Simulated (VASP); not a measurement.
Set up this calculation in VASP 6.6.1, as the native input.

```
Task                   : single point
Functional             : PBE
Dispersion             : D3(BJ)
Potentials or basis    : VASP PAW PBE potentials, release 64 (Hf_pv, Te)
Cutoff                 : 400 eV
k mesh                 : 12 × 12 × 1
Occupations            : gaussian, width 0.1 eV
Spin                   : no spin polarisation
Dipole correction      : yes
Further INCAR settings : ALGO = Normal; EDIFF = 1e-06; NBANDS = 18; NELMDL = -8
```

The structure of HfTe2 lies in POSCAR:

```
HfTe2
1.0
    4.2170000000      0.0000000000      0.0000000000
   -2.1085000000      3.6520291278      0.0000000000
    0.0000000000      0.0000000000     32.0000000000
Hf Te
1 2
Direct
    0.0000000000      0.0000000000      0.5000000000
    0.3333333333      0.6666666667      0.5619218750
    0.6666666667      0.3333333333      0.4380781250
```

These files were run (other wordings do the same):

INCAR

```
SYSTEM = HfTe2
  PREC = Accurate
  ENCUT = 400
  EDIFF = 1E-6
  ISMEAR = 0
  SIGMA = 0.1
  LREAL = .False.
  LASPH = .True.
  NELM = 120
  ALGO = Normal
  ISIF = 2
  LWAVE = .False.
  LCHARG = .True.
  LDIPOL = .True.
  IDIPOL = 3
  DIPOL = 0.5 0.5 0.500
  GGA = PE
  IVDW = 12
  LELF = .True.
  LVHAR = .True.
  LVACPOTAV = .True.
  NBANDS = 18
  GGA_COMPAT = .False.
  NELMDL = -8
```

KPOINTS

```
regular mesh
0
Gamma
  12 12 1
  0 0 0
```

Potentials or basis: VASP PAW PBE potentials, release 64 (Hf_pv, Te).

The run is started by

```bash
$ cat potpaw_PBE.64/Hf_pv/POTCAR potpaw_PBE.64/Te/POTCAR > POTCAR
$ mpirun -np 1 vasp_std > vasp.out
```

Results of the run:

```json
{
 "Largest force": "2.144 eV/Å",
 "Band gap on the k mesh": "zero (bands 11 and 12 overlap by 0.06 eV)",
 "Dispersion energy per atom": "-0.247 eV"
}
```

Caveat: spin-orbit coupling is left out, which moves the levels of the heavy elements.

Run time: 3.3 min on 1 thread of Intel Xeon 8481C, on a shared host, peak memory 0.47 GiB.
